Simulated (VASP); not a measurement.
# PdS2 in VASP: relaxation of the atoms with PBE+D3(BJ)

Aim: the relaxation of the atoms of PdS2 with PBE+D3(BJ).

All numbers are computed with VASP 6.6.1; they aren't measurements. Logs are shortened: lines on timing, memory, paths and dates and some standing lists are left out, and cuts for length are marked.

### 1 The cell of the first run

The cell holds a slab with vacuum, 6 atoms: a = 3.512 Å, b = 3.512 Å, c = 22.531 Å, α = 90.00°, β = 90.00°, γ = 120.00°.

### 2 Relaxation of the atoms, PBE+D3(BJ) (layers slid over each other)

Input file INCAR:

```
SYSTEM = PdS2
PREC = Accurate
ENCUT = 450
EDIFF = 1E-7
ISMEAR = 0
SIGMA = 0.05
LREAL = .False.
LASPH = .True.
NELM = 120
ALGO = Normal
ISIF = 2
LWAVE = .False.
LCHARG = .False.
LDIPOL = .True.
IDIPOL = 3
DIPOL = 0.5 0.5 0.377
GGA = PE
IVDW = 12
IBRION = 2
NSW = 40
EDIFFG = -0.003
GGA_COMPAT = .False.
NELMIN = 4
NELMDL = -8
```

Input file KPOINTS:

```
regular mesh
0
Gamma
  9 9 1
  0 0 0
```

Input file POSCAR:

```
PdS2
1.0
    3.5116056430      0.0000000000      0.0000000000
   -1.7558028215      3.0411396949      0.0000000000
    0.0000000000      0.0000000000     22.5312375296
Pd S
2 4
Selective dynamics
Direct
    0.0000000000      0.0000000000      0.2556896420  F F T
    0.3333333333      0.6666666667      0.4980803967  F F T
    0.3333333333      0.6666666667      0.3112428963  F F T
    0.6666666667      0.3333333333      0.1997227180  F F F
    0.6666666667      1.3333333333      0.5540444992  F F T
    1.0000000000      1.0000000000      0.4425274337  F F T
```

Potentials or basis: VASP PAW PBE potentials, release 64 (Pd, S).

Command:

```sh
cat potpaw_PBE.64/Pd/POTCAR potpaw_PBE.64/S/POTCAR > POTCAR
mpirun -np 1 vasp_std > vasp.out
```

OUTCAR:

```text
SYSTEM = PdS2
   PREC = Accurate
   ENCUT = 450
   EDIFF = 1E-7
   ISMEAR = 0
   LREAL = .False.
   LASPH = .True.
   NELM = 120
   ISIF = 2
   GGA = PE
   IVDW = 12
   IBRION = 2
   NSW = 40
   EDIFFG = -0.003
   NELMIN = 4
   NELMDL = -8
 IVDW          = 12

 ion  position               nearest neighbor table
   1  0.000  0.000  0.256-   3 2.38   3 2.38   3 2.38   4 2.39   4 2.39   4 2.39
   2  0.333  0.667  0.498-   6 2.38   6 2.38   6 2.38   5 2.39   5 2.39   5 2.39
   3  0.333  0.667  0.311-   1 2.38   1 2.38   1 2.38
   4  0.667  0.333  0.200-   1 2.39   1 2.39   1 2.39
   5  0.667  0.333  0.554-   2 2.39   2 2.39   2 2.39
   6  0.000  0.000  0.443-   2 2.38   2 2.38   2 2.38

  LATTYP: Found a hexagonal cell.
 ALAT       =     3.5116056430
 C/A-ratio  =     6.4162209030

  Lattice vectors:

 A1 = (   3.5116056430,   0.0000000000,   0.0000000000)
 A2 = (  -1.7558028215,   3.0411396949,   0.0000000000)
 A3 = (   0.0000000000,   0.0000000000,  22.5312375296)

Analysis of symmetry for initial positions (statically):
=====================================================================
 Subroutine PRICEL returns:
 Original cell was already a primitive cell.

 Routine SETGRP: Setting up the symmetry group for a
 hexagonal supercell.

 Subroutine GETGRP returns: Found 12 space group operations
 (whereof  6 operations were pure point group operations)
 out of a pool of 24 trial point group operations.

The static configuration has the point symmetry C_3v.
 The point group associated with its full space group is D_3d.

Analysis of symmetry for dynamics (positions and initial velocities):
=====================================================================
 Subroutine PRICEL returns:
 Original cell was already a primitive cell.

 Routine SETGRP: Setting up the symmetry group for a
 hexagonal supercell.

 Subroutine GETGRP returns: Found 12 space group operations
 (whereof  6 operations were pure point group operations)
 out of a pool of 24 trial point group operations.

The dynamic configuration has the point symmetry C_3v.
 The point group associated with its full space group is D_3d.

Analysis of constrained symmetry for selective dynamics:
=====================================================================
 Subroutine PRICEL returns:
 Original cell was already a primitive cell.

 Routine SETGRP: Setting up the symmetry group for a
 hexagonal supercell.

 Subroutine GETGRP returns: Found  6 space group operations
[... 112 lines left out ...]
   EFERMI =   0.00;   METHOD = LEGACY
   ISMEAR =     0;   SIGMA  =   0.05  broadening in eV -4-tet -1-fermi 0-gaus
   EFERMI_NEDOS =   21; number of points for ismear=-14 and -15
   IALGO  =     38    algorithm
   IMIX   =      4    mixing-type and parameters
     AMIX     =   0.40;   BMIX     =  1.00
     AMIX_MAG =   1.60;   BMIX_MAG =  1.00
  volume/ion in A,a.u.               =      40.10       270.63
  Fermi-wavevector in a.u.,A,eV,Ry     =   0.929216  1.755964 11.747846  0.863442
  Thomas-Fermi vector in A             =   2.055475
   LORBIT       =      0    0 simple, 1 ext, 2 COOP (PROOUT), +10 PAW based schemes
   GGA     = PE    functional components
   LHFCALC =     F    Hartree Fock is set to
   AEXX    =    0.0000 exact exchange contribution
   IVDW    =    12    specifies the selected vdW correction
   LEPSILON=     F    determine dielectric tensor
   LRPA    =     F    only Hartree local field effects (RPA)
 conjugate gradient relaxation of ions
 non-spin polarized calculation
 Gauss-broadening in eV      SIGMA  =   0.05
  energy-cutoff  :      450.00
  volume of cell :      240.62
 maximum number of plane-waves:      5280
   NGX = 13   NGY = 13   NGZ = 77

--------------------------------------- Ionic step        1  -------------------------------------------

 number of electron      43.9999979 magnetization

 Free energy of the ion-electron system (eV)
  ---------------------------------------------------
  ext. energy  EPLUGINS =         0.00000000
  ---------------------------------------------------
  free energy    TOTEN  =       -27.92286222 eV

  energy without entropy =      -27.92286222  energy(sigma->0) =      -27.92286222

------------------------ aborting loop because EDIFF is reached ----------------------------------------

 Edisp (eV)   -1.88190

 E8    (eV) :    -0.7652
[... 117 lines left out ...]
  FREE ENERGIE OF THE ION-ELECTRON SYSTEM (eV)
  ---------------------------------------------------
  free  energy   TOTEN  =       -29.8048629685 eV

  energy  without entropy=      -29.8048629685  energy(sigma->0) =      -29.80486297

 dipolmoment           0.000000      0.000000     -0.000054 electrons x Angstroem

[... ionic steps 4 to 25 ...]

--------------------------------------- Ionic step       26  -------------------------------------------

 number of electron      43.9999981 magnetization

------------------------ aborting loop because EDIFF is reached ----------------------------------------
[... 83 lines left out ...]
--------------------------------------- Ionic step       28  -------------------------------------------

 number of electron      43.9999981 magnetization

 dipolmoment           0.000000      0.000000      0.000000 electrons x Angstroem

 Free energy of the ion-electron system (eV)
  ---------------------------------------------------
  ext. energy  EPLUGINS =         0.00000000
  ---------------------------------------------------
  free energy    TOTEN  =       -27.90140182 eV

  energy without entropy =      -27.90140182  energy(sigma->0) =      -27.90140182

 E-fermi :  -0.2138     XC(G=0):  -5.3412

 val. band max:       -0.4479636085   @ k =   0.1111   0.0000   0.0000
 cond. band min:       0.1961164776   @ k =   0.2222   0.2222   0.0000
 fundamental gap:      0.6440800861
 Fermi energy:        -0.2138420296

 k-point     1 :       0.0000    0.0000    0.0000
  band No.  band energies     occupation
      1     -14.5795      2.00000
      2     -14.4128      2.00000
      3     -12.8431      2.00000
      4     -12.5502      2.00000
      5      -6.2399      2.00000
      6      -6.0952      2.00000
[... 337 lines left out ...]
     25       0.6376      0.00000
     26       0.9266      0.00000

------------------------ aborting loop because EDIFF is reached ----------------------------------------

 vacuum level on the upper side and lower side of the slab       (xc-potential included)        -0.035        -0.023

 Edisp (eV)   -1.90716

 E8    (eV) :    -0.7755

  FORCE on cell =-STRESS in cart. coord.  units (eV):
  Direction    XX          YY          ZZ          XY          YZ          ZX
  --------------------------------------------------------------------------------------
  -------------------------------------------------------------------------------------
  Total      -0.10364    -0.10364    -0.08675     0.00000    -0.00000     0.00000
  in kB      -0.69009    -0.69009    -0.57763     0.00000    -0.00000     0.00000
  external pressure =       -0.65 kB  Pullay stress =        0.00 kB
[... 21 lines left out ...]
  FREE ENERGIE OF THE ION-ELECTRON SYSTEM (eV)
  ---------------------------------------------------
  free  energy   TOTEN  =       -29.8085610320 eV

  energy  without entropy=      -29.8085610320  energy(sigma->0) =      -29.80856103

 reached required accuracy - stopping structural energy minimisation

 vacuum level on the upper side and lower side of the slab         5.349         5.365
```

OSZICAR:

```text
N       E                     dE             d eps       ncg     rms          rms(c)
DAV:   1     0.305883560151E+03    0.30588E+03   -0.17143E+04   624   0.124E+03
DAV:   2    -0.110829223403E+01   -0.30699E+03   -0.30195E+03   842   0.261E+02
DAV:   3    -0.293863071688E+02   -0.28278E+02   -0.27644E+02   696   0.835E+01
DAV:   4    -0.304539419912E+02   -0.10676E+01   -0.10558E+01   798   0.172E+01
[... 294 lines left out ...]
       N       E                     dE             d eps       ncg     rms          rms(c)
DAV:   1    -0.279014017817E+02    0.29458E-05   -0.42655E-05   624   0.332E-02    0.171E-03
DAV:   2    -0.279014018115E+02   -0.29804E-07   -0.67560E-07   628   0.567E-03    0.901E-04
DAV:   3    -0.279014018023E+02    0.91140E-08   -0.43601E-08   312   0.186E-03    0.589E-04
DAV:   4    -0.279014018195E+02   -0.17169E-07   -0.51003E-08   312   0.216E-03
  28 F= -.29808561E+02 E0= -.29808561E+02  d E =-.270137E-05
```

Run time: 28 min. Hardware: 1 thread of Intel Xeon 8259CL, shared host; peak memory 0.33 GiB.

What came out:

```
Free energy                : -29.8086 eV
Energy gained by relaxing  : 0.6 meV/atom
Ionic steps                : 28
Band gap on the k mesh     : 0.64 eV (least direct gap 1.09 eV)
Dispersion energy per atom : -0.318 eV
```

Step by step:
```tsv
step	energy change (eV)	largest force on free atoms (eV/Å)	pressure (GPa)
1	0.0000	0.0340	-0.19
2	-0.0001	0.0222	-0.20
3	-0.0001	0.0585	-0.20
4	-0.0001	0.0467	-0.20
5	-0.0002	0.0440	-0.20
6	-0.0003	0.0355	-0.21
7	-0.0006	0.0301	-0.22
8	-0.0006	0.0644	-0.24
9	-0.0006	0.0481	-0.23
10	-0.0007	0.0432	-0.24
11	-0.0010	0.0492	-0.25
12	-0.0012	0.1117	-0.26
13	-0.0013	0.1090	-0.26
14	-0.0015	0.1017	-0.27
15	-0.0019	0.0866	-0.27
16	-0.0024	0.0628	-0.28
17	-0.0023	0.1171	-0.30
18	-0.0025	0.0861	-0.29
19	-0.0031	0.0599	-0.23
20	-0.0036	0.0427	-0.14
21	-0.0033	0.0751	0.04
22	-0.0037	0.0414	-0.09
23	-0.0038	0.0150	-0.06
24	-0.0038	0.0129	-0.06
25	-0.0038	0.0100	-0.06
26	-0.0038	0.0070	-0.07
27	-0.0038	0.0031	-0.07
28	-0.0038	0.0025	-0.07
```

Final structure:
```
Pd S
1.0
     3.51161    0.00000    0.00000
    -1.75580    3.04114    0.00000
     0.00000    0.00000   22.53124
Pd S
2 4
Direct
  0.00000 0.00000 0.25558
  0.33333 0.66667 0.49257
  0.33333 0.66667 0.31107
  0.66667 0.33333 0.19972
  0.66667 0.33333 0.54842
  0.00000 0.00000 0.43708
```

Levels at points of the mesh, in eV from the valence-band top:
| k point | band 18 | band 19 | band 20 | band 21 | band 22 | band 23 | band 24 | band 25 | band 26 |
| --- | --- | --- | --- | --- | --- | --- | --- | --- | --- |
| (0.00, 0.00, 0.00) | -0.52 | -0.52 | -0.41 | -0.41 | -0.24 | 2.07 | 2.07 | 2.16 | 2.16 |

Caveat: the cell differs from its parent crystal (layers slid over each other).
